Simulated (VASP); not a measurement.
# NaH (R-3m) in VASP: notebook, part 2 of 3

VASP 6.6.1. Earlier steps stand in the parts before.

## 3. Single point, LDA

Input file INCAR:

```
ALGO = Normal ; EDIFF = 1E-6
ENCUT = 520 ; ISIF = 2
ISMEAR = 0 ; LASPH = True
LCHARG = False ; LREAL = False
LWAVE = False ; NBANDS = 11
NELM = 100 ; PREC = Accurate
SIGMA = 0.05
```

Input file KPOINTS:

```
k-points
0
Gamma
  12 12 12
```

Input file POSCAR:

```
NaH
1.0
    2.9636460823     -0.1559813728     -0.1559813728
   -0.1559813728      2.9636460823     -0.1559813728
   -0.1559813728     -0.1559813728      2.9636460823
Na H
1 1
Direct
    0.0000000000      0.0000000000      0.0000000000
    0.5000000000      0.5000000000      0.5000000000
```

Potentials or basis: VASP PAW LDA potentials, release 64 (Na_pv, H).

On the command line:

```
> cat potpaw_LDA.64/Na_pv/POTCAR potpaw_LDA.64/H/POTCAR > POTCAR
> mpirun -np 1 vasp_std > vasp.out
```

OUTCAR:

```text
EDIFF = 1E-6
   ENCUT = 520
   ISIF = 2
   ISMEAR = 0
   LASPH = True
   LREAL = False
   NELM = 100
   PREC = Accurate

 ion  position               nearest neighbor table
   1  0.000  0.000  0.000-
   2  0.500  0.500  0.500-

  LATTYP: Found a trigonal (rhomboedric) cell.
 ALAT       =     2.9718442891
 COS(alpha) =    -0.1019283747

  Lattice vectors:

 A1 = (   2.9636460823,  -0.1559813728,  -0.1559813728)
 A2 = (  -0.1559813728,   2.9636460823,  -0.1559813728)
 A3 = (  -0.1559813728,  -0.1559813728,   2.9636460823)

Analysis of symmetry for initial positions (statically):
=====================================================================
 Subroutine PRICEL returns:
 Original cell was already a primitive cell.

 Routine SETGRP: Setting up the symmetry group for a
 trigonal (rhombohedral) supercell.

 Subroutine GETGRP returns: Found 12 space group operations
 (whereof 12 operations were pure point group operations)
 out of a pool of 12 trial point group operations.

The static configuration has the point symmetry D_3d.

Analysis of symmetry for dynamics (positions and initial velocities):
=====================================================================
 Subroutine PRICEL returns:
 Original cell was already a primitive cell.

 Routine SETGRP: Setting up the symmetry group for a
 trigonal (rhombohedral) supercell.

 Subroutine GETGRP returns: Found 12 space group operations
 (whereof 12 operations were pure point group operations)
 out of a pool of 12 trial point group operations.

The dynamic configuration has the point symmetry D_3d.

 Subroutine INISYM returns: Found 12 space group operations
 (whereof 12 operations are pure point group operations),
 and found     1 'primitive' translations

----------------------------------------------------------------------------------------

                                     Primitive cell

  volume of cell :      25.8064

  direct lattice vectors                    reciprocal lattice vectors
     2.963646082 -0.155981373 -0.155981373     0.339407043  0.018855947  0.018855947
    -0.155981373  2.963646082 -0.155981373     0.018855947  0.339407043  0.018855947
    -0.155981373 -0.155981373  2.963646082     0.018855947  0.018855947  0.339407043

  length of vectors
     2.971844289  2.971844289  2.971844289     0.340452984  0.340452984  0.340452984

  position of ions in fractional coordinates (direct lattice)
     0.000000000  0.000000000  0.000000000
     0.500000000  0.500000000  0.500000000

  ion indices of the primitive-cell ions
   primitive index   ion index
                 1           1
                 2           2

----------------------------------------------------------------------------------------

 KPOINTS: k-points

Automatic generation of k-mesh.
 Grid dimensions read from file:
 generate k-points for:   12   12   12

 Generating k-lattice:

  Cartesian coordinates                     Fractional coordinates (reciprocal lattice)
     0.028283920  0.001571329  0.001571329     0.083333333 -0.000000000  0.000000000
     0.001571329  0.028283920  0.001571329    -0.000000000  0.083333333  0.000000000
     0.001571329  0.001571329  0.028283920     0.000000000  0.000000000  0.083333333

  Length of vectors
     0.028371082  0.028371082  0.028371082

  Shift w.r.t. Gamma in fractional coordinates (k-lattice)
     0.000000000  0.000000000  0.000000000

 Subroutine IBZKPT returns following result:
 ===========================================

 Found    189 irreducible k-points:

 Following reciprocal coordinates:
            Coordinates               Weight
  0.000000  0.000000  0.000000      1.000000
  0.083333 -0.000000  0.000000      6.000000
  0.166667  0.000000  0.000000      6.000000
  0.250000 -0.000000 -0.000000      6.000000
  0.333333 -0.000000  0.000000      6.000000
  0.416667  0.000000  0.000000      6.000000
[... 16 lines left out ...]
  0.500000  0.166667  0.000000     12.000000
 -0.416667  0.166667  0.000000     12.000000
 [... further k-points ...]
   k-points           NKPTS =    189   k-points in BZ     NKDIM =    189   number of bands    NBANDS=     11
   number of dos      NEDOS =    301   number of ions     NIONS =      2
   total plane-waves  NPLWV =  13824
   dimension x,y,z NGX =    24 NGY =   24 NGZ =   24
   dimension x,y,z NGXF=    48 NGYF=   48 NGZF=   48
   ions per type =               1   1
   NGX,Y,Z   is equivalent  to a cutoff of  13.43, 13.43, 13.43 a.u.
   NGXF,Y,Z  is equivalent  to a cutoff of  26.85, 26.85, 26.85 a.u.
 SYSTEM =  unknown system
   PREC   = accura    normal or accurate (medium, high low for compatibility)
   ISTART =      0    job   : 0-new  1-cont  2-samecut
   ICHARG =      2    charge: 1-file 2-atom 10-const
   ISPIN  =      1    spin polarized calculation?
   LNONCOLLINEAR =      F non collinear calculations
   LSORBIT =      F    spin-orbit coupling
   LASPH  =      T    aspherical Exc in radial PAW
   ENCUT  =  520.0 eV  38.22 Ry    6.18 a.u.   5.53  5.53  5.53*2*pi/ulx,y,z
   NELM   =    100;   NELMIN=  2; NELMDL= -5     # of ELM steps
   EDIFF  = 0.1E-05   stopping-criterion for ELM
   LREAL  =      F    real-space projection
[... 7 lines left out ...]
   TEBEG  =    0.0;   TEEND  =   0.0 temperature during run
   PSTRESS=    0.0 pullay stress
   NELECT =       8.0000    total number of electrons
   NUPDOWN=      -1.0000    fix difference up-down
   EMIN   =  10.00;   EMAX   =-10.00  energy-range for DOS
   EFERMI =   0.00;   METHOD = LEGACY
   ISMEAR =     0;   SIGMA  =   0.05  broadening in eV -4-tet -1-fermi 0-gaus
   EFERMI_NEDOS =   21; number of points for ismear=-14 and -15
   IALGO  =     38    algorithm
   IMIX   =      4    mixing-type and parameters
     AMIX     =   0.40;   BMIX     =  1.00
     AMIX_MAG =   1.60;   BMIX_MAG =  1.00
  volume/ion in A,a.u.               =      12.90        87.08
  Fermi-wavevector in a.u.,A,eV,Ry     =   1.107973  2.093765 16.702564  1.227604
  Thomas-Fermi vector in A             =   2.244494
   LORBIT       =      0    0 simple, 1 ext, 2 COOP (PROOUT), +10 PAW based schemes
   GGA     = CA    functional components
   LHFCALC =     F    Hartree Fock is set to
   AEXX    =    0.0000 exact exchange contribution
   IVDW    =     0    specifies the selected vdW correction
   LEPSILON=     F    determine dielectric tensor
   LRPA    =     F    only Hartree local field effects (RPA)
 non-spin polarized calculation
 Gauss-broadening in eV      SIGMA  =   0.05
  energy-cutoff  :      520.00
  volume of cell :       25.81
 maximum number of plane-waves:       713
 NGX is ok and might be reduce to    24

 number of electron       8.0000008 magnetization

 Free energy of the ion-electron system (eV)
  ---------------------------------------------------
  ext. energy  EPLUGINS =         0.00000000
  ---------------------------------------------------
  free energy    TOTEN  =        -5.10093775 eV

  energy without entropy =       -5.10093775  energy(sigma->0) =       -5.10093775

 E-fermi :   1.3858     XC(G=0):  -8.6044

 val. band max:        1.0998259343   @ k =   0.5000   0.5000   0.5000
 cond. band min:       1.9305708593   @ k =   0.5000  -0.0000  -0.0000
 fundamental gap:      0.8307449250
 Fermi energy:         1.3858199435

 k-point     1 :       0.0000    0.0000    0.0000
  band No.  band energies     occupation
      1     -23.3591      2.00000
      2     -23.3591      2.00000
      3     -23.3302      2.00000
      4      -4.8906      2.00000
      5       9.6666      0.00000
      6      11.9677      0.00000
      7      11.9677      0.00000
      8      13.4984      0.00000
      9      13.6038      0.00000
     10      13.6038      0.00000
     11      24.3085      0.00000

 k-point     2 :       0.0833   -0.0000    0.0000
  band No.  band energies     occupation
      1     -23.3684      2.00000
      2     -23.3582      2.00000
      3     -23.3322      2.00000
      4      -4.7782      2.00000
      5       9.0591      0.00000
      6      11.0263      0.00000
      7      12.0252      0.00000
      8      13.6152      0.00000
      9      13.7524      0.00000
     10      15.3604      0.00000
     11      22.9570      0.00000
[... 295 lines left out ...]
 k-point    24 :      -0.4167    0.1667    0.0000
  band No.  band energies     occupation
      1     -23.5119      2.00000
      2     -23.3775      2.00000
      3     -23.3285      2.00000
      4      -2.3665      2.00000
      5       3.1212      0.00000
      6       9.6506      0.00000
      7      12.7904      0.00000
      8      14.4068      0.00000
      9      15.5562      0.00000
     10      18.2895      0.00000
     11      19.6769      0.00000

 [... further k-points ...]
[... 5 lines left out ...]
  --------------------------------------------------------------------------------------
  -------------------------------------------------------------------------------------
  Total       -0.2291793     -0.2291793     -0.2291793     -0.0003331     -0.0003331     -0.0003331
  in kB      -14.2284912    -14.2284912    -14.2284912     -0.0206805     -0.0206805     -0.0206805
  external PRESSURE =     -14.2284912 kB  Pullay stress =       0.0000000 kB

 VOLUME and BASIS-vectors are now :
 -----------------------------------------------------------------------------
  energy-cutoff  :      520.00
  volume of cell :       25.81
      direct lattice vectors                 reciprocal lattice vectors
     2.963646082 -0.155981373 -0.155981373     0.339407043  0.018855947  0.018855947
    -0.155981373  2.963646082 -0.155981373     0.018855947  0.339407043  0.018855947
    -0.155981373 -0.155981373  2.963646082     0.018855947  0.018855947  0.339407043

 POSITION                                       TOTAL-FORCE (eV/Angst)
 -----------------------------------------------------------------------------------
      0.00000      0.00000      0.00000        -0.000000     -0.000000      0.000000
      1.32584      1.32584      1.32584         0.000000      0.000000      0.000000
 -----------------------------------------------------------------------------------
    total drift:                                0.000000      0.000000      0.000000

  FREE ENERGIE OF THE ION-ELECTRON SYSTEM (eV)
  ---------------------------------------------------
  free  energy   TOTEN  =        -5.1009377507 eV

  energy  without entropy=       -5.1009377507  energy(sigma->0) =       -5.10093775
```

It took 24 s on 1 thread of Intel Xeon Platinum 8259CL at 2.50GHz (Skylake/Cascade Lake), shared host; peak memory 0.15 GiB.

Results:

```yaml
Free_energy: -5.1009 eV
Pressure: -1.4 GPa
Band_gap_on_the_k_mesh: 0.83 eV (least direct gap 4.18 eV)
```

 A k mesh can miss the band edges.

## 4. Single point, LDA

Input file INCAR:

```
SYSTEM = NaH
PREC = Accurate
ENCUT = 520
EDIFF = 1E-6
ISMEAR = 0
SIGMA = 0.05
LREAL = .FALSE.
LASPH = .TRUE.
NELM = 80
ALGO = Normal
ISIF = 2
LWAVE = .FALSE.
LCHARG = .TRUE.
GGA = CA
LELF = .TRUE.
LVHAR = .TRUE.
NBANDS = 11
```

Input file KPOINTS:

```
regular mesh
0
G
  12 12 12
  0 0 0
```

Input file POSCAR:

```
NaH
1.0
    2.9662700307      0.1853918769      0.1853918769
    0.1853918769      2.9662700307      0.1853918769
    0.1853918769      0.1853918769      2.9662700307
Na H
1 1
Direct
    0.0000000000      0.0000000000      0.0000000000
    0.5000000000      0.5000000000      0.5000000000
```

On the command line:

```
> cat potpaw_LDA.64/Na_pv/POTCAR potpaw_LDA.64/H/POTCAR > POTCAR
> mpirun -np 1 vasp_std > vasp.out
```

It took 23 s on 1 thread of Intel Xeon Platinum 8259CL at 2.50GHz (Skylake/Cascade Lake), shared host; peak memory 0.15 GiB.

The run converged. Its results:

```yaml
Free_energy: -5.1278 eV
Pressure: -1.6 GPa
Band_gap_on_the_k_mesh: 0.99 eV (least direct gap 4.19 eV)
```

Stress tensor (GPa, compression positive):
```
-1.59  1.25  1.25
 1.25 -1.59  1.25
 1.25  1.25 -1.59
```

Levels at points of the mesh, in eV from the valence-band top:
| k point | band 2 | band 3 | band 4 | band 5 | band 6 | band 7 |
| --- | --- | --- | --- | --- | --- | --- |
| (0.00, 0.00, 0.00) | -24.27 | -24.27 | -5.84 | 8.79 | 11.05 | 11.05 |
| (0.50, 0.00, 0.00) | -24.27 | -24.26 | -3.20 | 0.99 | 10.62 | 12.52 |
| (0.50, 0.50, 0.00) | -24.40 | -24.25 | -1.57 | 3.40 | 5.24 | 6.84 |
| (0.50, 0.50, 0.50) | -24.37 | -24.37 | 0.00 | 5.27 | 7.56 | 7.80 |

[end of part 2 of 3]
